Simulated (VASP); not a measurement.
A run of VASP 6.6.1:

The input INCAR:

```
ALGO = Normal
EDIFF = 1E-6
ENCUT = 520
GGA = PE
GGA_COMPAT = False
ISIF = 2
ISMEAR = -1
LASPH = True
LCHARG = True
LELF = True
LREAL = Auto
LVHAR = True
LWAVE = False
NBANDS = 159
NELECT = 278.0
NELM = 120
PREC = Accurate
SIGMA = 0.01
```

The input KPOINTS:

```
Automatic mesh
0
Gamma
  2 2 2
  0.5 0.5 0.5
```

Contents of POSCAR:

```
Ga15SeN15
1.0
    6.4372426918      0.0000000000      0.0000000000
   -3.2186213459      5.5748157015      0.0000000000
    0.0000000000      0.0000000000     10.4870679887
Ga Se N
15 1 15
Direct
    0.3417596618      0.1693705814      0.2372350096
    0.1471229827      0.3371894581      0.5004911253
    0.3297078497      0.1633973008      0.7476136415
    0.1609949067      0.3324274258      0.9975660228
    0.3341392326      0.6648070978      0.2513496136
    0.1512875446      0.8224096143      0.4991700977
    0.3302747721      0.6635336224      0.7476146919
    0.1615671539      0.8315138415      0.9975456286
    0.8357428209      0.1650685428      0.2528761482
    0.8223904202      0.1624460941      0.7459306152
    0.6665977119      0.3345943316      0.9911859621
    0.8358272967      0.6640955577      0.2542094831
    0.6713369256      0.8349527477      0.4945205602
    0.8241115040      0.6558630489      0.7456645288
    0.6637514078      0.8324963284      1.0007898247
    0.4517335768      0.2375689143      0.4553182648
    0.1683193298      0.3342986440      0.1841817311
    0.3260465330      0.1643662735      0.9402627168
    0.1575131038      0.3300476757      0.6914856288
    0.3313088715      0.6679476112      0.4382193844
    0.1685867395      0.8310424751      0.1843905755
    0.3313145762      0.6662342794      0.9372853111
    0.1595613160      0.8266415546      0.6923477806
    0.8394295417      0.1572193242      0.4329707036
    0.6779325007      0.3371524647      0.1782138225
    0.8305389021      0.1612621162      0.9381579815
    0.6586539329      0.3270605022      0.7079715170
    0.8363446108      0.6708337245      0.4363400762
    0.6655360676      0.8299591527      0.1871085440
    0.8314128397      0.6708523434      0.9380430878
    0.6617929180      0.8287625805      0.6869281431
```

Potentials or basis: VASP PAW PBE potentials, release 64 (Ga_d, Se, N).

The run is started by

```sh
$ cat potpaw_PBE.64/Ga_d/POTCAR potpaw_PBE.64/Se/POTCAR potpaw_PBE.64/N/POTCAR > POTCAR
$ mpirun -np 1 vasp_std > vasp.out
```

Hardware: 1 thread of Intel Xeon 8259CL, on a shared host.

Task: How long does it take, and how much memory?

Result: It took 55 min on 1 thread of Intel Xeon 8259CL (shared host), peak memory 0.74 GiB. Counts: scf iterations 19, k points 12.
